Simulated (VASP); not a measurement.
Write the native input for VASP 6.6.1 that does the following.

```
Task                   : single point
Functional             : PBE
Potentials or basis    : VASP PAW PBE potentials, release 64 (Sm, Bi_d, H)
Cutoff                 : 690 eV
k mesh                 : 12 × 12 × 12
Occupations            : gaussian, width 0.1 eV
Spin                   : no spin polarisation
Dipole correction      : no
Second try             : not_converged
Further INCAR settings : ALGO = All; EDIFF = 1e-06; NBANDS = 25
```

The structure of SmBiH3 lies in POSCAR:

```
SmBiH3
1.0
    5.4353458291      0.0000000000      0.0000000000
   -2.7176729146      4.7071475663      0.0000000000
    0.0000000000      0.0000000000      3.3579527043
Sm Bi H
1 1 3
Direct
    0.6666666667      0.3333333333      0.5000000000
    0.0000000000      0.0000000000      0.0000000000
    0.5083928076      0.4916071924      0.0000000000
    0.5083928076      0.0167856152      0.0000000000
    0.9832143848      0.4916071924      0.0000000000
```

The cell was generated, and may not be a known phase.

The input as run:

INCAR

```
ALGO = All ; EDIFF = 1E-6
ENCUT = 690 ; GGA = PE
GGA_COMPAT = False ; ISEARCH = 1
ISIF = 2 ; ISMEAR = 0
KPAR = 4 ; LASPH = True
LCHARG = False ; LMAXMIX = 6
LREAL = False ; LWAVE = False
NBANDS = 25 ; NELM = 300
PREC = Accurate ; SIGMA = 0.1
```

KPOINTS

```
k-points
0
Gamma
  12 12 12
```

Potentials or basis: VASP PAW PBE potentials, release 64 (Sm, Bi_d, H).

Run with:

```bash
$ cat potpaw_PBE.64/Sm/POTCAR potpaw_PBE.64/Bi_d/POTCAR potpaw_PBE.64/H/POTCAR > POTCAR
$ mpirun -np 4 vasp_std > vasp.out
```

It gave:

| Item | Value |
| --- | --- |
| Pressure | -2.1 GPa |
| Largest force | 0.152 eV/Å |
| Band gap on the k mesh | zero (bands 17 and 18 overlap by 0.07 eV) |

Caveat: spin-orbit coupling is left out, which moves the levels of the heavy elements; semilocal functionals describe open f shells poorly, which spoils levels, moments and volumes.

It took 5.8 min on 4 MPI ranks on Intel(R) Xeon(R) Platinum 8488C (Sapphire Rapids) (shared host), peak memory 1 GiB a rank.
